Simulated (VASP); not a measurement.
# LiTlTe2 (P-4m2) in VASP: a series of runs

LiTlTe2 is run at these levels: PBE, r2SCAN; tasks: single point.

All numbers are computed with VASP 6.6.1; they aren't measurements. Logs are shortened: lines on timing, memory, paths and dates and some standing lists are left out, and cuts for length are marked.

### Step 1. The cell of the first run

Symmetry: P-4m2, No. 115, tetragonal system. Conventional cell: a = 4.750 Å, b = 4.750 Å, c = 6.589 Å, α = 90.00°, β = 90.00°, γ = 90.00°. Within 3.7 Å of Li (site symmetry -4m2) lie 4 Te at 2.81 Å. Within 3.7 Å of Te (site symmetry 2mm) lie 2 Li at 2.81 Å and 2 Tl at 2.98 Å. Within 3.9 Å of Tl (site symmetry -4m2) lie 4 Te at 2.98 Å.

### Step 2. Single point, PBE (37.16 Å³/atom)

INCAR reads:

```
SYSTEM = LiTlTe2
ALGO     = Normal         ! electronic algorithm
EDIFF    = 1E-6           ! SCF threshold, eV
ENCUT    = 520            ! plane-wave cutoff, eV
GGA      = PE             ! functional
ISIF     = 2              ! what is computed and relaxed
ISMEAR   = 0              ! smearing method
LASPH    = .True.         ! aspherical terms in the spheres
LCHARG   = .False.        ! write CHGCAR
LREAL    = .False.        ! projectors in reciprocal space
LWAVE    = .False.        ! write WAVECAR
NBANDS   = 22             ! bands
NELM     = 80             ! most SCF steps
PREC     = Accurate       ! precision mode
SIGMA    = 0.01           ! smearing width, eV
```

KPOINTS reads:

```
k-points
0
Gamma
  4 4 4
  0 0 0
```

POSCAR reads:

```
LiTlTe2
1.0
    4.7495927229      0.0000000000      0.0000000000
    0.0000000000      4.7495927229      0.0000000000
    0.0000000000      0.0000000000      6.5890309166
Li Te Tl
1 2 1
Direct
    0.0000000000      0.0000000000      0.0000000000
    0.0000000000      0.5000000000      0.2268560347
    0.5000000000      0.0000000000      0.7731439653
    0.5000000000      0.5000000000      0.5000000000
```

Potentials or basis: VASP PAW PBE potentials, release 64 (Li_sv, Te, Tl_d).

Launch:

```bash
cat potpaw_PBE.64/Li_sv/POTCAR potpaw_PBE.64/Te/POTCAR potpaw_PBE.64/Tl_d/POTCAR > POTCAR
mpirun -np 1 vasp_std > vasp.out
```

OUTCAR:

```text
SYSTEM = LiTlTe2
   EDIFF = 1E-6
   ENCUT = 520
   GGA = PE
   ISIF = 2
   ISMEAR = 0
   LASPH = .True.
   LREAL = .False.
   NELM = 80
   PREC = Accurate

 ion  position               nearest neighbor table
   1  0.000  0.000  0.000-   2 2.81   3 2.81   2 2.81   3 2.81
   2  0.000  0.500  0.227-   1 2.81   1 2.81   4 2.98   4 2.98
   3  0.500  0.000  0.773-   1 2.81   1 2.81   4 2.98   4 2.98
   4  0.500  0.500  0.500-   2 2.98   3 2.98   3 2.98   2 2.98

  LATTYP: Found a simple tetragonal cell.
 ALAT       =     4.7495927229
 C/A-ratio  =     1.3872833527

  Lattice vectors:

 A1 = (   4.7495927229,   0.0000000000,   0.0000000000)
 A2 = (   0.0000000000,   4.7495927229,   0.0000000000)
 A3 = (   0.0000000000,   0.0000000000,   6.5890309166)

Analysis of symmetry for initial positions (statically):
=====================================================================
 Subroutine PRICEL returns:
 Original cell was already a primitive cell.

 Routine SETGRP: Setting up the symmetry group for a
 simple tetragonal supercell.

 Subroutine GETGRP returns: Found  8 space group operations
 (whereof  8 operations were pure point group operations)
 out of a pool of 16 trial point group operations.

The static configuration has the point symmetry D_2d.

Analysis of symmetry for dynamics (positions and initial velocities):
=====================================================================
 Subroutine PRICEL returns:
 Original cell was already a primitive cell.

 Routine SETGRP: Setting up the symmetry group for a
 simple tetragonal supercell.

 Subroutine GETGRP returns: Found  8 space group operations
 (whereof  8 operations were pure point group operations)
 out of a pool of 16 trial point group operations.

The dynamic configuration has the point symmetry D_2d.

 Subroutine INISYM returns: Found  8 space group operations
 (whereof  8 operations are pure point group operations),
 and found     1 'primitive' translations

----------------------------------------------------------------------------------------

                                     Primitive cell

  volume of cell :     148.6395

  direct lattice vectors                    reciprocal lattice vectors
     4.749592723  0.000000000  0.000000000     0.210544368  0.000000000  0.000000000
     0.000000000  4.749592723  0.000000000     0.000000000  0.210544368  0.000000000
     0.000000000  0.000000000  6.589030917     0.000000000  0.000000000  0.151767386

  length of vectors
     4.749592723  4.749592723  6.589030917     0.210544368  0.210544368  0.151767386

  position of ions in fractional coordinates (direct lattice)
     0.000000000  0.000000000  0.000000000
     0.000000000  0.500000000  0.226856035
     0.500000000  0.000000000  0.773143965
     0.500000000  0.500000000  0.500000000

  ion indices of the primitive-cell ions
   primitive index   ion index
                 1           1
                 2           2
                 3           3
                 4           4

----------------------------------------------------------------------------------------

 KPOINTS: k-points

Automatic generation of k-mesh.
 Grid dimensions read from file:
 generate k-points for:    4    4    4

 Generating k-lattice:

  Cartesian coordinates                     Fractional coordinates (reciprocal lattice)
     0.052636092  0.000000000  0.000000000     0.250000000  0.000000000  0.000000000
     0.000000000  0.052636092  0.000000000     0.000000000  0.250000000  0.000000000
     0.000000000  0.000000000  0.037941847     0.000000000  0.000000000  0.250000000

  Length of vectors
     0.052636092  0.052636092  0.037941847

  Shift w.r.t. Gamma in fractional coordinates (k-lattice)
     0.000000000  0.000000000  0.000000000

 Subroutine IBZKPT returns following result:
 ===========================================

 Found     18 irreducible k-points:

 Following reciprocal coordinates:
            Coordinates               Weight
  0.000000  0.000000  0.000000      1.000000
  0.250000  0.000000  0.000000      4.000000
  0.500000  0.000000  0.000000      2.000000
  0.250000  0.250000  0.000000      4.000000
  0.500000  0.250000  0.000000      4.000000
  0.500000  0.500000  0.000000      1.000000
[... 10 lines left out ...]
  0.500000  0.250000  0.500000      4.000000
  0.500000  0.500000  0.500000      1.000000
   k-points           NKPTS =     18   k-points in BZ     NKDIM =     18   number of bands    NBANDS=     22
   number of dos      NEDOS =    301   number of ions     NIONS =      4
   total plane-waves  NPLWV =  64800
   dimension x,y,z NGX =    36 NGY =   36 NGZ =   50
   dimension x,y,z NGXF=    72 NGYF=   72 NGZF=  100
   ions per type =               1   2   1
   NGX,Y,Z   is equivalent  to a cutoff of  12.60, 12.60, 12.62 a.u.
   NGXF,Y,Z  is equivalent  to a cutoff of  25.20, 25.20, 25.23 a.u.
 SYSTEM =  LiTlTe2
   PREC   = accura    normal or accurate (medium, high low for compatibility)
[... 40 lines left out ...]
 Gauss-broadening in eV      SIGMA  =   0.01
  energy-cutoff  :      520.00
  volume of cell :      148.64
 maximum number of plane-waves:      4048
 NGX is ok and might be reduce to    36

 number of electron      27.9999991 magnetization

 Free energy of the ion-electron system (eV)
  ---------------------------------------------------
  ext. energy  EPLUGINS =         0.00000000
  ---------------------------------------------------
  free energy    TOTEN  =       -12.12200512 eV

  energy without entropy =      -12.12187833  energy(sigma->0) =      -12.12194172

 E-fermi :   2.0902     XC(G=0):  -7.6880

 val. band max:        2.0805934779   @ k =   0.0000   0.0000   0.0000
 cond. band min:       2.0968359697   @ k =   0.0000   0.0000   0.0000
 fundamental gap:      0.0162424918
 Fermi energy:         2.0902034711

 k-point     1 :       0.0000    0.0000    0.0000
  band No.  band energies     occupation
      1     -43.1743      2.00000
      2      -9.0765      2.00000
      3      -8.8312      2.00000
      4      -8.8312      2.00000
      5      -8.7743      2.00000
      6      -8.7180      2.00000
[... 14 lines left out ...]
     21       9.3944      0.00000
     22      10.8748      0.00000

 k-point     2 :       0.2500    0.0000    0.0000
  band No.  band energies     occupation
      1     -43.1743      2.00000
      2      -9.0812      2.00000
      3      -8.9415      2.00000
      4      -8.8298      2.00000
      5      -8.7668      2.00000
      6      -8.7243      2.00000
[... 14 lines left out ...]
     21       9.5770      0.00000
     22       9.6434      0.00000

 k-point     3 :       0.5000    0.0000    0.0000
  band No.  band energies     occupation
      1     -43.1742      2.00000
      2      -9.1048      2.00000
      3      -8.9788      2.00000
      4      -8.8285      2.00000
      5      -8.7618      2.00000
      6      -8.7304      2.00000
[... 14 lines left out ...]
     21       8.6555      0.00000
     22       9.2040      0.00000

 k-point     4 :       0.2500    0.2500    0.0000
  band No.  band energies     occupation
      1     -43.1743      2.00000
      2      -9.0786      2.00000
      3      -9.0104      2.00000
      4      -8.8138      2.00000
      5      -8.7611      2.00000
      6      -8.7312      2.00000
[... 14 lines left out ...]
     21       8.6183      0.00000
     22       8.7982      0.00000

 k-point     5 :       0.5000    0.2500    0.0000
  band No.  band energies     occupation
      1     -43.1743      2.00000
      2      -9.0974      2.00000
      3      -9.0399      2.00000
      4      -8.8000      2.00000
      5      -8.7557      2.00000
      6      -8.7381      2.00000
[... 267 lines left out ...]
 k-point    16 :       0.2500    0.2500    0.5000
  band No.  band energies     occupation
      1     -43.1743      2.00000
      2      -9.0968      2.00000
      3      -9.0003      2.00000
      4      -8.8142      2.00000
      5      -8.7585      2.00000
      6      -8.7311      2.00000
[... 14 lines left out ...]
     21       8.4210      0.00000
     22       9.0091      0.00000

 k-point    17 :       0.5000    0.2500    0.5000
  band No.  band energies     occupation
      1     -43.1743      2.00000
      2      -9.1035      2.00000
      3      -9.0430      2.00000
      4      -8.8003      2.00000
      5      -8.7536      2.00000
      6      -8.7380      2.00000
[... 14 lines left out ...]
     21       8.9241      0.00000
     22       9.7824      0.00000

 k-point    18 :       0.5000    0.5000    0.5000
  band No.  band energies     occupation
      1     -43.1742      2.00000
      2      -9.0956      2.00000
      3      -9.0956      2.00000
      4      -8.7738      2.00000
      5      -8.7496      2.00000
      6      -8.7455      2.00000
[... 14 lines left out ...]
     21       8.7717      0.00000
     22       9.3763      0.00000

------------------------ aborting loop because EDIFF is reached ----------------------------------------

  FORCE on cell =-STRESS in cart. coord.  units (eV):
  Direction    XX          YY          ZZ          XY          YZ          ZX
  --------------------------------------------------------------------------------------
  -------------------------------------------------------------------------------------
  Total       -1.1319791     -1.1319791     -1.3574379      0.0000000      0.0000000      0.0000000
  in kB      -12.2015414    -12.2015414    -14.6317501      0.0000000      0.0000000      0.0000000
  external PRESSURE =     -13.0116110 kB  Pullay stress =       0.0000000 kB

 VOLUME and BASIS-vectors are now :
 -----------------------------------------------------------------------------
  energy-cutoff  :      520.00
  volume of cell :      148.64
      direct lattice vectors                 reciprocal lattice vectors
     4.749592723  0.000000000  0.000000000     0.210544368  0.000000000  0.000000000
     0.000000000  4.749592723  0.000000000     0.000000000  0.210544368  0.000000000
     0.000000000  0.000000000  6.589030917     0.000000000  0.000000000  0.151767386

 POSITION                                       TOTAL-FORCE (eV/Angst)
 -----------------------------------------------------------------------------------
      0.00000      0.00000      0.00000         0.000000      0.000000      0.000000
      0.00000      2.37480      1.49476        -0.000000      0.000000      0.152316
      2.37480      0.00000      5.09427        -0.000000      0.000000     -0.152316
      2.37480      2.37480      3.29452         0.000000     -0.000000      0.000000
 -----------------------------------------------------------------------------------
    total drift:                                0.000000      0.000000      0.000000

  FREE ENERGIE OF THE ION-ELECTRON SYSTEM (eV)
  ---------------------------------------------------
  free  energy   TOTEN  =       -12.1220051212 eV

  energy  without entropy=      -12.1218783250  energy(sigma->0) =      -12.12194172
```

It took 39 s on 1 thread of Intel Xeon 8481C, shared host; peak memory 0.28 GiB.

Results:

```
Free energy            : -12.1220 eV
Largest force          : 0.152 eV/Å
Band gap on the k mesh : 0.02 eV
```

Forces on the atoms (eV/Å):
```
Li   0.000  0.000  0.000
Te   0.000  0.000  0.152
Te   0.000  0.000 -0.152
Tl   0.000  0.000  0.000
```

Levels at points of the mesh, in eV from the valence-band top:
| k point | band 10 | band 11 | band 12 | band 13 | band 14 | band 15 | band 16 | band 17 | band 18 | band 19 |
| --- | --- | --- | --- | --- | --- | --- | --- | --- | --- | --- |
| (0.00, 0.00, 0.00) | -1.47 | -1.47 | -0.20 | 0.00 | 0.00 | 0.02 | 2.77 | 4.24 | 4.41 | 4.41 |
| (0.50, 0.00, 0.00) | -1.92 | -1.76 | -1.54 | -0.89 | -0.40 | 1.43 | 4.32 | 4.75 | 4.90 | 5.27 |
| (0.50, 0.50, 0.00) | -1.89 | -1.81 | -1.45 | -1.45 | -0.86 | 0.71 | 2.81 | 2.81 | 5.19 | 7.45 |
| (0.00, 0.00, 0.50) | -1.31 | -1.04 | -1.04 | -0.66 | -0.66 | 1.25 | 2.78 | 4.36 | 5.30 | 5.30 |
| (0.50, 0.00, 0.50) | -2.58 | -0.84 | -0.81 | -0.42 | -0.39 | 0.12 | 4.06 | 4.33 | 4.88 | 5.45 |
| (0.50, 0.50, 0.50) | -2.44 | -1.70 | -1.70 | -1.62 | -1.26 | 2.10 | 4.52 | 4.52 | 5.71 | 5.79 |

Caveat: the cutoff is under 1.25 times the usual one of these potentials, so pressure, stress and relaxed cells hold a basis-set (Pulay) error; spin-orbit coupling is left out, which moves the levels of the heavy elements.

### Step 3. Single point, r2SCAN

This run uses another cell than the first one, of 34.21 Å³/atom.

POSCAR reads:

```
LiTlTe2
1.0
    4.5980007743      0.0000000000      0.0000000000
    0.0000000000      4.5980007743      0.0000000000
    0.0000000000      0.0000000000      6.4734597558
Li Te Tl
1 2 1
Direct
    0.0000000000      0.0000000000      0.0000000000
    0.0000000000      0.5000000000      0.2309160861
    0.5000000000      0.0000000000      0.7690839139
    0.5000000000      0.5000000000      0.5000000000
```

INCAR.step1 reads:

```
PREC = Accurate
ENCUT = 520
ISMEAR = 0
SIGMA = 0.01
LREAL = False
LASPH = True
NELM = 80
NBANDS = 22
GGA = PE
ALGO = Normal
EDIFF = 1E-4
LWAVE = True
LCHARG = False
```

INCAR.step2 reads:

```
PREC = Accurate
ENCUT = 520
EDIFF = 1E-6
ISMEAR = 0
SIGMA = 0.01
LREAL = False
LASPH = True
NELM = 80
ALGO = Normal
ISIF = 2
LWAVE = False
LCHARG = False
METAGGA = R2SCAN
LMIXTAU = True
NBANDS = 22
ISTART = 1
```

KPOINTS reads:

```
Automatic mesh
0
Gamma
  6 6 4
```

Potentials or basis: VASP PAW PBE potentials, release 64 (Li_sv, Te, Tl_d).

Launch:

```bash
cat potpaw_PBE.64/Li_sv/POTCAR potpaw_PBE.64/Te/POTCAR potpaw_PBE.64/Tl_d/POTCAR > POTCAR
cp INCAR.step1 INCAR
mpirun -np 1 vasp_std > vasp.out
cp INCAR.step2 INCAR
mpirun -np 1 vasp_std > vasp.out
```

Run time: 4.3 min. Hardware: 1 thread of Intel Xeon 8481C, shared host; peak memory 0.31 GiB.

Results (log left out):

| Quantity | Value |
| --- | --- |
| Free energy | -108.6074 eV |
| Largest force | 0.003 eV/Å |
| Band gap on the k mesh | 0.39 eV |

Forces on the atoms (eV/Å):
```
Li   0.000  0.000  0.000
Te   0.000  0.000 -0.003
Te   0.000  0.000  0.003
Tl   0.000  0.000  0.000
```

Levels at points of the mesh, in eV from the valence-band top:
```tsv
k point	band 12	band 13	band 14	band 15	band 16	band 17
(0.00, 0.00, 0.00)	-0.22	0.00	0.00	0.39	2.96	4.74
(0.50, 0.00, 0.00)	-1.77	-1.02	-0.46	1.88	4.84	5.28
(0.50, 0.50, 0.00)	-1.73	-1.73	-1.11	1.00	3.01	3.01
(0.00, 0.00, 0.50)	-1.25	-0.74	-0.74	1.66	3.11	4.72
(0.50, 0.00, 0.50)	-0.94	-0.55	-0.44	0.44	4.69	4.78
(0.50, 0.50, 0.50)	-2.01	-1.82	-1.57	2.66	4.92	4.92
```

Caveat: the cutoff is under 1.25 times the usual one of these potentials, so pressure, stress and relaxed cells hold a basis-set (Pulay) error; the PAW data sets were made with another functional, which shifts forces and pressure a little; spin-orbit coupling is left out, which moves the levels of the heavy elements. A k mesh can miss the band edges.

### Step 4. Single point, r2SCAN (36.27 Å³/atom)

This run uses another cell than the first one, of 36.27 Å³/atom.

POSCAR reads:

```
LiTlTe2
1.0
    4.6881805470      0.0000000000      0.0000000000
    0.0000000000      4.6881805470      0.0000000000
    0.0000000000      0.0000000000      6.6004225724
Li Te Tl
1 2 1
Direct
    0.0000000000      0.0000000000      0.0000000000
    0.0000000000      0.5000000000      0.2309160861
    0.5000000000      0.0000000000      0.7690839139
    0.5000000000      0.5000000000      0.5000000000
```

Changes to INCAR.step1 since step 3:

```diff
@@ -6,3 +6,3 @@
 LASPH = True
-NELM = 80
+NELM = 60
 NBANDS = 22
```

INCAR.step2 reads:

```
PREC = Accurate
ENCUT = 520
EDIFF = 1E-6
ISMEAR = 0
SIGMA = 0.01
LREAL = False
LASPH = True
NELM = 60
ALGO = Normal
ISIF = 2
LWAVE = False
LCHARG = True
METAGGA = R2SCAN
LMIXTAU = True
LELF = True
LVHAR = True
NBANDS = 22
ISTART = 1
```

KPOINTS reads:

```
regular mesh
0
Gamma
  4 4 4
```

Launch:

```bash
cat potpaw_PBE.64/Li_sv/POTCAR potpaw_PBE.64/Te/POTCAR potpaw_PBE.64/Tl_d/POTCAR > POTCAR
cp INCAR.step1 INCAR
mpirun -np 1 vasp_std > vasp.out
cp INCAR.step2 INCAR
mpirun -np 1 vasp_std > vasp.out
```

Run time: 1.8 min. Hardware: 1 thread of Intel Xeon 8481C, shared host; peak memory 0.29 GiB.

The run converged. Its results:

```yaml
Free_energy: -108.5361 eV
Largest_force: 0.175 eV/Å
Band_gap_on_the_k_mesh: 0.29 eV
```

Forces in eV/Å, atoms in the order of the input:
```
Li   0.000  0.000  0.000
Te   0.000  0.000  0.175
Te   0.000  0.000 -0.175
Tl   0.000  0.000  0.000
```

Levels at points of the mesh, in eV from the valence-band top:
| k point | band 11 | band 12 | band 13 | band 14 | band 15 | band 16 | band 17 | band 18 |
| --- | --- | --- | --- | --- | --- | --- | --- | --- |
| (0.00, 0.00, 0.00) | -1.56 | -0.21 | 0.00 | 0.00 | 0.29 | 3.02 | 4.72 | 4.84 |
| (0.50, 0.00, 0.00) | -1.93 | -1.63 | -0.94 | -0.40 | 1.71 | 4.77 | 5.21 | 5.34 |
| (0.50, 0.50, 0.00) | -1.97 | -1.58 | -1.58 | -0.98 | 0.96 | 3.08 | 3.08 | 5.60 |
| (0.00, 0.00, 0.50) | -1.14 | -1.14 | -0.66 | -0.66 | 1.50 | 3.12 | 4.75 | 5.81 |
| (0.50, 0.00, 0.50) | -0.89 | -0.88 | -0.49 | -0.39 | 0.37 | 4.60 | 4.75 | 5.27 |
| (0.50, 0.50, 0.50) | -1.83 | -1.83 | -1.66 | -1.40 | 2.41 | 4.85 | 4.85 | 6.11 |

Caveat: the cutoff is under 1.25 times the usual one of these potentials, so pressure, stress and relaxed cells hold a basis-set (Pulay) error; the PAW data sets were made with another functional, which shifts forces and pressure a little; spin-orbit coupling is left out, which moves the levels of the heavy elements. A k mesh can miss the band edges.

### Step 5. Overview

| level | cell | k mesh | gap on the mesh (eV) | largest force (eV/Å) |
| --- | --- | --- | --- | --- |
| PBE | a = 4.750, b = 4.750, c = 6.589 Å, 4 atoms, atomic positions A | 4 × 4 × 4 | 0.02 | 0.15 |
| r2SCAN | a = 4.598, b = 4.598, c = 6.473 Å, 4 atoms, atomic positions B | 6 × 6 × 4 | 0.39 | - |
| r2SCAN | a = 4.688, b = 4.688, c = 6.600 Å, 4 atoms, atomic positions B | 4 × 4 × 4 | 0.29 | 0.17 |

Alike in all rows: task single point; potentials or basis VASP PAW PBE potentials, release 64 (Li_sv, Te, Tl_d); no spin polarisation; cutoff (eV) 520; smearing gaussian 0.01 eV.

Caveats: the cutoff is under 1.25 times the usual one of these potentials, so pressure, stress and relaxed cells hold a basis-set (Pulay) error; spin-orbit coupling is left out, which moves the levels of the heavy elements; the PAW data sets were made with another functional, which shifts forces and pressure a little (at least some runs).

Absolute energies hang on the potentials; compare differences alone.
